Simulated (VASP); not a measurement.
## Zn14Cu (a cell with a defect): single point with PBE

Zn14Cu (a cell with a defect):

```xyz
15
Lattice="3.9288 3.9288 3.9288 -3.9288 3.9288 -3.9288 -3.9288 -3.9288 3.9288" Properties=species:S:1:pos:R:3 pbc="T T T"
Cu    0.0000    0.0801   -0.0801
Zn   -2.0724    3.8774   -1.9900
Zn   -3.9288    0.0249   -0.0249
Zn   -1.9596    1.9408   -0.0116
Zn    0.0000    3.9451    0.0421
Zn   -3.9288   -1.9463    1.9463
Zn   -1.8565   -0.0515    1.9388
Zn    0.0000    1.9419    1.9637
Zn    1.9692    3.9405    1.9880
Zn   -1.9692   -1.9880    3.9172
Zn    0.0000   -0.0421    3.9125
Zn    2.0724    1.9900    3.9803
Zn   -3.9288    1.9651    1.9869
Zn   -1.9692    3.9405    1.9880
Zn   -2.0724    1.9900    3.9803
```

This cell differs from its parent crystal: atoms taken out, then relaxed in part.

```
Program             : VASP 6.6.1
Task                : single point
Functional          : PBE
Potentials or basis : VASP PAW PBE potentials, release 64 (Cu, Zn)
Cutoff              : 520 eV
k mesh              : 4 × 4 × 4, shifted
Occupations         : gaussian, width 0.1 eV
Spin                : no spin polarisation
```

| Quantity | Value |
| --- | --- |
| Pressure | -3.2 GPa |
| Largest force | 0.015 eV/Å |
| Band gap on the k mesh | zero (an odd number of electrons rules out a gap without spin polarisation) |

Forces in eV/Å, atoms in the order of the input:
```
Cu   0.000 -0.005  0.005
Zn   0.003 -0.001  0.003
Zn   0.000  0.001 -0.001
Zn  -0.004  0.003  0.001
Zn   0.000 -0.001  0.007
Zn   0.000  0.009 -0.009
Zn  -0.003 -0.001  0.003
Zn   0.000  0.013  0.007
Zn  -0.004 -0.001 -0.003
Zn   0.004  0.003  0.001
Zn   0.000 -0.007  0.001
Zn  -0.003 -0.003  0.001
Zn   0.000 -0.007 -0.013
Zn   0.004 -0.001 -0.003
Zn   0.003 -0.003  0.001
```

Stress tensor (GPa, compression positive):
```
-3.35  0.00  0.00
 0.00 -3.15 -0.01
 0.00 -0.01 -3.15
```

Levels at points of the mesh, in eV from the Fermi level:
```csv
k point,band 87,band 88,band 89,band 90,band 91,band 92
"(0.12, 0.12, 0.12)",-1.34,-1.27,-1.18,-1.07,-0.32,1.20
```

Run time: 10 min on 1 thread of Intel(R) Xeon(R) 6975P-C (Granite Rapids), on a shared host, peak memory 0.52 GiB.

Caveat: the cell differs from its parent crystal (atoms taken out, then relaxed in part).
